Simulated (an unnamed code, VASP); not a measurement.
C in VASP and in the unnamed code

INCAR

```
SYSTEM = C
PREC = Accurate
ENCUT = 600
EDIFF = 1E-6
ISMEAR = 0
SIGMA = 0.02
LREAL = .FALSE.
LASPH = .TRUE.
NELM = 60
ALGO = Normal
ISIF = 3
LWAVE = .FALSE.
LCHARG = .FALSE.
GGA = PE
IBRION = 2
NSW = 100
EDIFFG = -0.005
```

KPOINTS

```
regular mesh
0
G
  14 14 14
  0 0 0
```

POSCAR

```
C
1.0
    0.0000000000      2.1270000000      3.3480000000
    1.2280000000      0.0000000000      3.3480000000
    1.2280000000      2.1270000000      0.0000000000
C
2
Direct
    0.1666700000      0.8333300000      0.1666700000
    0.8333300000      0.1666700000      0.8333300000
```

Input for the unnamed code:

```yaml
crystal:
  lattice:
    - [0.0, 2.127, 3.348]
    - [1.228, 0.0, 3.348]
    - [1.228, 2.127, 0.0]
  atoms:
    - { symbol: C, position: [0.16667, 0.83333, 0.16667] }
    - { symbol: C, position: [0.83333, 0.16667, 0.83333] }
basis:
  ecutwfc: 520.0
kpoints:
  mp_grid: { grid: [14, 14, 14] }
hamiltonian:
  xc: pbe
  pseudopotentials: { kind: paw, paw: { folder: soft_1 } }
scf:
  occupations: { method: gaussian, width: 0.02 }
output:
  forces: true
  stress: true
  eigenvalues: true
relax:
  adjacent_minimum: "off"
  f_tol: 0.005
  max_steps: 80
  cell: { stress_tol: 0.05 }
```

Alike in both runs: task relaxation of cell and atoms; functional PBE; k mesh 14 × 14 × 14; occupations gaussian, width 0.02 eV; no spin polarisation.

|  | VASP | unnamed code |
| --- | --- | --- |
| version | VASP 6.6.1 | unnamed code |
| potentials or method | VASP PAW PBE potentials, release 64 (C), cutoff 600 eV | scalar-relativistic, plane waves, PAW |
| valence electrons in the cell | 8 | 8 |

```csv
,VASP,unnamed code,unnamed code less VASP
"gap on the k mesh at the Fermi level, each at its own relaxed structure (eV)",0.89,1.04,+0.145
relaxed volume (Å³/atom),10.44,11.32,+0.878
relaxed length of the cell vector where the two differ most in proportion (Å),4.149,4.470,+0.3211
```

One of these differences is far larger than is usual between the two programs; its cause wasn't traced.

Noted on VASP's run: the volume moved by over 15 %.

Cost of the runs:

|  | VASP | unnamed code |
| --- | --- | --- |
| wall time | not given | 39 s |
| run on | 1 core | 4 threads |
| processor | Intel Xeon 8259CL | Arm Neoverse N1 |
| launch command | `mpirun -np 1 vasp_std > vasp.out` | `dft run input.yaml --threads 4 --pin off --max-ram 8192MiB --backend cpu --events-out ev --progress --plain --runs-dir out` |

Each run was timed once on a shared host, so it is rough. The unnamed code's time covers its whole relaxation, of 12 steps. The unnamed code was a development build.
